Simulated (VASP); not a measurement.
Runs of VASP 6.6.1 on GaP. The structure is that of space group F-43m (No. 216), or close to it. The cells are those of the table. 

```csv
level,spin,cell,k mesh,cutoff (eV),smearing,gap on the mesh (eV),pressure (GPa),largest force (eV/Å)
r2SCAN,"non-collinear, zero start, SOC","a = 3.863 Å, angles 61.8°, 2 atoms",8 × 8 × 8,520,fermi-dirac 0.02 eV,-,(c),0.01
PBE,off,"a = 3.857 Å, angles 60.6°, 2 atoms",4 × 4 × 4,500,gaussian 0.01 eV,1.40,1.5,-
PBE,off,"a = 3.853 Å, angles 59.4°, 2 atoms",4 × 4 × 4,500,gaussian 0.01 eV,1.53,4.3,-
PBE,off,"a = 3.852 Å, angles 58.7°, 2 atoms",8 × 8 × 8,500,fermi-dirac 0.02 eV,1.41,(b),0.01
PBE,off,"a = 3.854 Å, angles 60.0°, 2 atoms",4 × 4 × 4,500,gaussian 0.01 eV,1.63,(a),-
```

Alike in all rows: task single point; potentials or basis VASP PAW PBE potentials, release 64 (Ga_d, P).

Problem. Estimate the missing entries.

Solution. (a) 2.8; (b) 5.4; (c) -3.7.

Caveats: some runs use coarse meshes; the PAW data sets were made with another functional, which shifts forces and pressure a little (some runs).

A k mesh can miss the band edges, and rows without SOC leave out spin-orbit coupling on Ga.

Wall times with 2 atoms in the input: PBE single point (4 runs), 8.2 to 34 s each on one MPI rank of AMD EPYC 9R45 (Zen 5); r2SCAN single point with spin-orbit coupling, 38 min on one MPI rank of virtual AMD Turin. The times give a sense of scale, and aren't a controlled comparison. The hosts were shared, so the times are rough.
